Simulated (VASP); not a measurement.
Crystal: LuTa2.

```
Lu Ta
1.0
     0.00000    3.87750    3.87750
     3.87750    0.00000    3.87750
     3.87750    3.87750    0.00000
Lu Ta
2 4
Direct
  0.00000 0.00000 0.00000
  0.25000 0.25000 0.25000
  0.62500 0.62500 0.62500
  0.12500 0.62500 0.62500
  0.62500 0.12500 0.62500
  0.62500 0.62500 0.12500
```

The cell was generated, and may not be a known phase.

| Quantity | Value |
| --- | --- |
| Program | VASP 6.6.1 |
| Task | relaxation of cell and atoms |
| Functional | PBE |
| Potentials or basis | VASP PAW PBE potentials, release 64 (Lu, Ta_pv) |
| Cutoff | 600 eV |
| k mesh | 4 × 4 × 4 |
| Occupations | gaussian, width 0.1 eV |
| Spin | no spin polarisation |

At the start: pressure 16.9 GPa; volume 19.43 Å³/atom.

Problem. How do energy, volume and symmetry change on relaxing?

Solution. Over 4 steps the energy falls by 117.0 meV/atom and the volume is 21.86 Å³/atom (+12.5 %); space group Fd-3m (No. 227, to 0.1 Å) before and after.

The path:
| step | energy change (eV) | largest force (eV/Å) | pressure (GPa) | volume (Å³) |
| --- | --- | --- | --- | --- |
| 1 | 0.0000 | 0.0000 | 16.89 | 116.60 |
| 2 | 0.5162 | 0.0000 | -14.29 | 154.70 |
| 3 | -0.7013 | 0.0000 | -0.39 | 131.58 |
| 4 | -0.7019 | 0.0000 | -0.09 | 131.18 |

Final structure:
```
Lu Ta
1.0
     0.00000    4.03285    4.03285
     4.03285    0.00000    4.03285
     4.03285    4.03285    0.00000
Lu Ta
2 4
Direct
  0.00000 0.00000 0.00000
  0.25000 0.25000 0.25000
  0.62500 0.62500 0.62500
  0.12500 0.62500 0.62500
  0.62500 0.12500 0.62500
  0.62500 0.62500 0.12500
```

Run time: the PBE cell relaxation behind this (6 atoms in its input) needed 14 min of wall time on one MPI rank of Intel Xeon Platinum 8488C (Sapphire Rapids). Launch command: `mpirun -np 1 vasp_std > vasp.out`. The host was shared with other jobs, which can slow a run.
